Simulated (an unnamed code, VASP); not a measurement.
## ZrV3 in VASP and in the unnamed code

```
Zr V
1.0
     4.68442    0.00000    0.00000
    -2.34221    4.05683    0.00000
     0.00000    0.00000    7.25134
Zr V
2 6
Direct
  0.33333 0.66667 0.25000
  0.66667 0.33333 0.75000
  0.00000 0.00000 0.25000
  0.00000 0.00000 0.75000
  0.33333 0.66667 0.60291
  0.66667 0.33333 0.10291
  0.33333 0.66667 0.89709
  0.66667 0.33333 0.39709
```

Alike in both runs: functional PBE; k mesh 12 × 12 × 6; occupations gaussian, width 0.1 eV; no spin polarisation.

The unnamed code relaxed the structure, and its values are those at the end. VASP's run is a single point on that final structure, the one shown.

|  | VASP | unnamed code |
| --- | --- | --- |
| version | VASP 6.6.1 | unnamed code |
| potentials or method | VASP PAW PBE potentials, release 64 (Zr_sv, V_sv) | scalar-relativistic, plane waves, PAW |
| plane-wave cutoff (eV) | 500 | 420 |
| valence electrons in the cell | 102 | 102 |

|  | VASP | unnamed code | unnamed code less VASP |
| --- | --- | --- | --- |
| gap on the k mesh at the Fermi level (eV) | none | none | - |
| pressure (GPa) | 0.1 | 0.0 | -0.14 |
| rms of the force components (eV/Å) | 0.059 | 0.001 | -0.0576 |

A gap of «none» marks a metal or a gap that the smearing closes.

Run times:

- unnamed code: 221 s of wall time on 1 thread of an Arm Neoverse V1, started by `dft run input.yaml --threads 1 --pin off --max-ram 2560MiB --backend cpu --events-out ev --progress --plain --runs-dir out`.

Each run was timed once on a shared host, so it is rough. The unnamed code's time covers its whole relaxation, of 5 steps. The unnamed code was a development build. These times show the scale of the cost.
